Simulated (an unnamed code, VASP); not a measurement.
## One calculation of WS2, two programs

```
S W
1.0
     3.15955    0.00000    0.00000
    -1.57977    2.73625    0.00000
     0.00000    0.00000   23.80426
S W
4 2
Direct
  0.33333 0.66667 0.18904
  0.33333 0.66667 0.32146
  0.33333 0.66667 0.45967
  0.33333 0.66667 0.59209
  0.66667 0.33333 0.25525
  0.66667 0.33333 0.52588
```

Alike in both runs: task single point; functional PBE; dispersion D3(BJ); k mesh 9 × 9 × 1; occupations gaussian, width 0.05 eV; no spin polarisation.

```csv
,VASP,unnamed code
version,VASP 6.6.1,unnamed code
potentials or method,"VASP PAW PBE potentials, release 64 (S, W_sv)","scalar-relativistic, plane waves, PAW"
plane-wave cutoff (eV),520,420
valence electrons in the cell,52,52
```

```tsv
	VASP	unnamed code	unnamed code less VASP
gap on the k mesh at the Fermi level (eV)	1.59	1.58	-0.010
least direct gap on the mesh (eV)	1.89	1.89	-0.003
rms of the force components (eV/Å)	0.055	0.056	+0.0008
```

Neither program's run includes spin-orbit coupling.

Time and hardware:

|  | VASP | unnamed code |
| --- | --- | --- |
| wall time | not given | 10 s |
| run on | 1 core | 1 thread |
| processor | AMD EPYC 9R45 (Zen 5) | Arm Neoverse V1 |
| launch command | `mpirun -np 1 vasp_std > vasp.out` | `dft run input.yaml --threads 1 --pin off --max-ram 3072MiB --backend cpu --events-out ev --progress --plain --runs-dir out` |

Each time is that of a single run on a host shared with other jobs, which can slow it. A time includes anything else that the run computed. The unnamed code was a development build. These times show the scale of the cost.
